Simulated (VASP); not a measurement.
Write the native input for VASP 6.6.1 that does the following.

```
Task                   : single point
Functional             : PBE
Potentials or basis    : VASP PAW PBE potentials, release 64 (Ru_pv)
Cutoff                 : 520 eV
k mesh                 : 24 × 24 × 14
Occupations            : gaussian, width 0.15 eV
Spin                   : no spin polarisation
Dipole correction      : no
Further INCAR settings : ALGO = Fast; EDIFF = 1e-07; NBANDS = 21
```

The structure of Ru lies in POSCAR:

```
Ru
1.0
    2.7200250909      0.0000000000      0.0000000000
   -1.3600125454      2.3556108276      0.0000000000
    0.0000000000      0.0000000000      4.2967694965
Ru
2
Direct
    0.3333333333      0.6666666667      0.2558183247
    0.6666666667      0.3333333333      0.7441816753
```

This cell differs from its parent crystal: atoms displaced along a vibrational mode.

These files were run (other wordings do the same):

INCAR

```
SYSTEM = Ru
PREC = Accurate ; ENCUT = 520
EDIFF = 1E-7 ; ISMEAR = 0
SIGMA = 0.15 ; LREAL = .FALSE.
LASPH = .TRUE. ; NELM = 60
ALGO = Fast ; ISIF = 2
LWAVE = .FALSE. ; LCHARG = .FALSE.
GGA = PE ; NBANDS = 21
```

KPOINTS

```
Automatic mesh
0
G
  24 24 14
  0 0 0
```

Potentials or basis: VASP PAW PBE potentials, release 64 (Ru_pv).

Launch:

```sh
$ cat potpaw_PBE.64/Ru_pv/POTCAR > POTCAR
$ mpirun -np 1 vasp_std > vasp.out
```

Results of the run:

```yaml
Pressure: 0.4 GPa
Largest_force: 0.594 eV/Å
Band_gap_on_the_k_mesh: zero (bands 14 and 15 overlap by 3.02 eV)
```

Caveat: the cell differs from its parent crystal (atoms displaced along a vibrational mode).

It took 5.7 min on 1 thread of Oxide Virtual Turin-like Processor, on a shared host, peak memory 0.39 GiB.
